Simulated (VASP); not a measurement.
# Au (Fm-3m) in VASP: single point with PBE

Aim: the single point of Au with PBE.

All numbers are computed with VASP 6.6.1; they aren't measurements. Logs are shortened: lines on timing, memory, paths and dates and some standing lists are left out, and cuts for length are marked.

**1. The cell of the first run**

Symmetry: Fm-3m, No. 225, cubic system. The conventional cell has a = 4.158 Å, b = 4.158 Å, c = 4.158 Å, α = 90.00°, β = 90.00°, γ = 90.00°. Within 3.9 Å of Au (site symmetry m-3m) lie 12 Au at 2.94 Å.

**2. Single point, PBE**

The input, INCAR:

```
ALGO = Normal
EDIFF = 1E-6
ENCUT = 500
GGA = PE
GGA_COMPAT = False
ISIF = 2
ISMEAR = 0
LASPH = True
LCHARG = True
LELF = True
LREAL = False
LVHAR = True
LWAVE = False
NBANDS = 12
NELM = 120
PREC = Accurate
SIGMA = 0.1
```

The input, KPOINTS:

```
k-points
0
Gamma
  18 18 18
```

The input, POSCAR:

```
Au
1.0
    0.0000000000      2.0790676191      2.0790676191
    2.0790676191      0.0000000000      2.0790676191
    2.0790676191      2.0790676191      0.0000000000
Au
1
Direct
    0.0000000000      0.0000000000      0.0000000000
```

Potentials or basis: VASP PAW PBE potentials, release 64 (Au).

On the command line:

```bash
cat potpaw_PBE.64/Au/POTCAR > POTCAR
mpirun -np 1 vasp_std > vasp.out
```

OUTCAR:

```text
EDIFF = 1E-6
   ENCUT = 500
   GGA = PE
   ISIF = 2
   ISMEAR = 0
   LASPH = True
   LREAL = False
   NELM = 120
   PREC = Accurate

 ion  position               nearest neighbor table
   1  0.000  0.000  0.000-

  LATTYP: Found a face centered cubic cell.
 ALAT       =     4.1581352382

  Lattice vectors:

 A1 = (   0.0000000000,   2.0790676191,   2.0790676191)
 A2 = (   2.0790676191,   0.0000000000,   2.0790676191)
 A3 = (   2.0790676191,   2.0790676191,   0.0000000000)

Analysis of symmetry for initial positions (statically):
=====================================================================
 Subroutine PRICEL returns:
 Original cell was already a primitive cell.

 Routine SETGRP: Setting up the symmetry group for a
 face centered cubic supercell.

 Subroutine GETGRP returns: Found 48 space group operations
 (whereof 48 operations were pure point group operations)
 out of a pool of 48 trial point group operations.

The static configuration has the point symmetry O_h .

Analysis of symmetry for dynamics (positions and initial velocities):
=====================================================================
 Subroutine PRICEL returns:
 Original cell was already a primitive cell.

 Routine SETGRP: Setting up the symmetry group for a
 face centered cubic supercell.

 Subroutine GETGRP returns: Found 48 space group operations
 (whereof 48 operations were pure point group operations)
 out of a pool of 48 trial point group operations.

The dynamic configuration has the point symmetry O_h .

 Subroutine INISYM returns: Found 48 space group operations
 (whereof 48 operations are pure point group operations),
 and found     1 'primitive' translations

----------------------------------------------------------------------------------------

                                     Primitive cell

  volume of cell :      17.9736

  direct lattice vectors                    reciprocal lattice vectors
     0.000000000  2.079067619  2.079067619    -0.240492419  0.240492419  0.240492419
     2.079067619  0.000000000  2.079067619     0.240492419 -0.240492419  0.240492419
     2.079067619  2.079067619  0.000000000     0.240492419  0.240492419 -0.240492419

  length of vectors
     2.940245624  2.940245624  2.940245624     0.416545088  0.416545088  0.416545088

  position of ions in fractional coordinates (direct lattice)
     0.000000000  0.000000000  0.000000000

  ion indices of the primitive-cell ions
   primitive index   ion index
                 1           1

----------------------------------------------------------------------------------------

 KPOINTS: k-points

Automatic generation of k-mesh.
 Grid dimensions read from file:
 generate k-points for:   18   18   18

 Generating k-lattice:

  Cartesian coordinates                     Fractional coordinates (reciprocal lattice)
    -0.013360690  0.013360690  0.013360690     0.055555556  0.000000000  0.000000000
     0.013360690 -0.013360690  0.013360690     0.000000000  0.055555556  0.000000000
     0.013360690  0.013360690 -0.013360690     0.000000000  0.000000000  0.055555556

  Length of vectors
     0.023141394  0.023141394  0.023141394

  Shift w.r.t. Gamma in fractional coordinates (k-lattice)
     0.000000000  0.000000000  0.000000000

 Subroutine IBZKPT returns following result:
 ===========================================

 Found    195 irreducible k-points:

 Following reciprocal coordinates:
            Coordinates               Weight
  0.000000  0.000000  0.000000      1.000000
  0.055556  0.000000  0.000000      8.000000
  0.111111  0.000000  0.000000      8.000000
  0.166667  0.000000  0.000000      8.000000
  0.222222  0.000000  0.000000      8.000000
  0.277778  0.000000  0.000000      8.000000
[... 16 lines left out ...]
 -0.277778  0.055556  0.000000     24.000000
 -0.222222  0.055556  0.000000     24.000000
 [... further k-points ...]
   k-points           NKPTS =    195   k-points in BZ     NKDIM =    195   number of bands    NBANDS=     12
   number of dos      NEDOS =    301   number of ions     NIONS =      1
   total plane-waves  NPLWV =  13824
   dimension x,y,z NGX =    24 NGY =   24 NGZ =   24
   dimension x,y,z NGXF=    48 NGYF=   48 NGZF=   48
   ions per type =               1
   NGX,Y,Z   is equivalent  to a cutoff of  13.57, 13.57, 13.57 a.u.
   NGXF,Y,Z  is equivalent  to a cutoff of  27.14, 27.14, 27.14 a.u.
 SYSTEM =  unknown system
   PREC   = accura    normal or accurate (medium, high low for compatibility)
   ISTART =      0    job   : 0-new  1-cont  2-samecut
   ICHARG =      2    charge: 1-file 2-atom 10-const
   ISPIN  =      1    spin polarized calculation?
   LNONCOLLINEAR =      F non collinear calculations
   LSORBIT =      F    spin-orbit coupling
   LASPH  =      T    aspherical Exc in radial PAW
   ENCUT  =  500.0 eV  36.75 Ry    6.06 a.u.   5.36  5.36  5.36*2*pi/ulx,y,z
   NELM   =    120;   NELMIN=  2; NELMDL= -5     # of ELM steps
   EDIFF  = 0.1E-05   stopping-criterion for ELM
   LREAL  =      F    real-space projection
   EDIFFG = 0.1E-04   stopping-criterion for IOM
   NSW    =      0    number of steps for IOM
   IBRION =     -1    ionic relax: 0-MD 1-quasi-New 2-CG
   NFREE  =      0    steps in history (QN), initial steepest desc. (CG)
   ISIF   =      2    stress and relaxation
   ISYM   =      2    0-nonsym 1-usesym 2-fastsym
   POTIM  = 0.5000    time-step for ionic-motion
   TEBEG  =    0.0;   TEEND  =   0.0 temperature during run
   PSTRESS=    0.0 pullay stress
   NELECT =      11.0000    total number of electrons
   NUPDOWN=      -1.0000    fix difference up-down
   EMIN   =  10.00;   EMAX   =-10.00  energy-range for DOS
   EFERMI =   0.00;   METHOD = LEGACY
   ISMEAR =     0;   SIGMA  =   0.10  broadening in eV -4-tet -1-fermi 0-gaus
   EFERMI_NEDOS =   21; number of points for ismear=-14 and -15
   IALGO  =     38    algorithm
   IMIX   =      4    mixing-type and parameters
     AMIX     =   0.40;   BMIX     =  1.00
     AMIX_MAG =   1.60;   BMIX_MAG =  1.00
  volume/ion in A,a.u.               =      17.97       121.29
  Fermi-wavevector in a.u.,A,eV,Ry     =   1.389933  2.626592 26.285272  1.931913
  Thomas-Fermi vector in A             =   2.513916
   LORBIT       =      0    0 simple, 1 ext, 2 COOP (PROOUT), +10 PAW based schemes
   GGA     = PE    functional components
   LHFCALC =     F    Hartree Fock is set to
   AEXX    =    0.0000 exact exchange contribution
   IVDW    =     0    specifies the selected vdW correction
   LEPSILON=     F    determine dielectric tensor
   LRPA    =     F    only Hartree local field effects (RPA)
 non-spin polarized calculation
 Gauss-broadening in eV      SIGMA  =   0.10
  energy-cutoff  :      500.00
  volume of cell :       17.97
 maximum number of plane-waves:       471
 NGX is ok and might be reduce to    24

 number of electron      11.0000001 magnetization

 Free energy of the ion-electron system (eV)
  ---------------------------------------------------
  ext. energy  EPLUGINS =         0.00000000
  ---------------------------------------------------
  free energy    TOTEN  =        -3.22239214 eV

  energy without entropy =       -3.22112581  energy(sigma->0) =       -3.22175897

 E-fermi :   8.5635     XC(G=0): -12.3997

 val. band max:        8.5481958959   @ k =   0.5000   0.2778   0.1111
 cond. band min:       8.5925285860   @ k =   0.5000   0.1667   0.0556
 fundamental gap:      0.0443326902
 Fermi energy:         8.5635275797

 k-point     1 :       0.0000    0.0000    0.0000
  band No.  band energies     occupation
      1      -0.6939      2.00000
      2       4.1955      2.00000
      3       4.1955      2.00000
      4       4.1955      2.00000
      5       5.5736      2.00000
      6       5.5736      2.00000
      7      23.1931      0.00000
      8      26.8859      0.00000
      9      26.8859      0.00000
     10      26.8859      0.00000
     11      31.6244      0.00000
     12      35.7037      0.00000

 k-point     2 :       0.0556    0.0000    0.0000
  band No.  band energies     occupation
      1      -0.5911      2.00000
      2       4.1636      2.00000
      3       4.2299      2.00000
      4       4.2299      2.00000
      5       5.5584      2.00000
      6       5.5584      2.00000
      7      23.3051      0.00000
      8      26.1686      0.00000
      9      26.9975      0.00000
     10      26.9975      0.00000
     11      32.1856      0.00000
     12      34.4643      0.00000

 k-point     3 :       0.1111    0.0000    0.0000
  band No.  band energies     occupation
      1      -0.2903      2.00000
      2       4.0833      2.00000
      3       4.3198      2.00000
      4       4.3198      2.00000
      5       5.5278      2.00000
      6       5.5278      2.00000
      7      23.5166      0.00000
      8      24.7171      0.00000
      9      27.3083      0.00000
     10      27.3083      0.00000
     11      31.7507      0.00000
     12      33.8558      0.00000
[... 286 lines left out ...]
 k-point    23 :      -0.2778    0.0556    0.0000
  band No.  band energies     occupation
      1       1.5067      2.00000
      2       4.2537      2.00000
      3       4.4433      2.00000
      4       4.4467      2.00000
      5       5.7523      2.00000
      6       6.2381      2.00000
      7      17.6704      0.00000
      8      23.7468      0.00000
      9      26.0231      0.00000
     10      28.5013      0.00000
     11      29.8146      0.00000
     12      31.1866      0.00000

 k-point    24 :      -0.2222    0.0556    0.0000
  band No.  band energies     occupation
      1       1.0268      2.00000
      2       3.9663      2.00000
      3       4.4782      2.00000
      4       4.5104      2.00000
      5       5.4944      2.00000
      6       5.9324      2.00000
      7      19.8447      0.00000
      8      24.1028      0.00000
      9      26.6291      0.00000
     10      29.0666      0.00000
     11      29.3838      0.00000
     12      30.9383      0.00000

 [... further k-points ...]

------------------------ aborting loop because EDIFF is reached ----------------------------------------

  FORCE on cell =-STRESS in cart. coord.  units (eV):
  Direction    XX          YY          ZZ          XY          YZ          ZX
  --------------------------------------------------------------------------------------
  -------------------------------------------------------------------------------------
  Total       -0.0284184     -0.0284184     -0.0284184      0.0000000      0.0000000      0.0000000
  in kB       -2.5332282     -2.5332282     -2.5332282      0.0000000      0.0000000      0.0000000
  external PRESSURE =      -2.5332282 kB  Pullay stress =       0.0000000 kB

 VOLUME and BASIS-vectors are now :
 -----------------------------------------------------------------------------
  energy-cutoff  :      500.00
  volume of cell :       17.97
      direct lattice vectors                 reciprocal lattice vectors
     0.000000000  2.079067619  2.079067619    -0.240492419  0.240492419  0.240492419
     2.079067619  0.000000000  2.079067619     0.240492419 -0.240492419  0.240492419
     2.079067619  2.079067619  0.000000000     0.240492419  0.240492419 -0.240492419

 POSITION                                       TOTAL-FORCE (eV/Angst)
 -----------------------------------------------------------------------------------
      0.00000      0.00000      0.00000         0.000000      0.000000      0.000000
 -----------------------------------------------------------------------------------
    total drift:                                0.000000      0.000000     -0.000000

  FREE ENERGIE OF THE ION-ELECTRON SYSTEM (eV)
  ---------------------------------------------------
  free  energy   TOTEN  =        -3.2223921418 eV

  energy  without entropy=       -3.2211258079  energy(sigma->0) =       -3.22175897
```

It took 30 s on 1 thread of Intel Xeon 8481C, shared host; peak memory 0.17 GiB.

What came out:

```yaml
Free_energy: -3.2224 eV
Pressure: -0.3 GPa
Band_gap_on_the_k_mesh: zero (an odd number of electrons rules out a gap without spin polarisation)
```

Caveat: spin-orbit coupling is left out, which moves the levels of the heavy elements.

The gap in the log of VASP goes by the Fermi energy; the results here count the filled bands.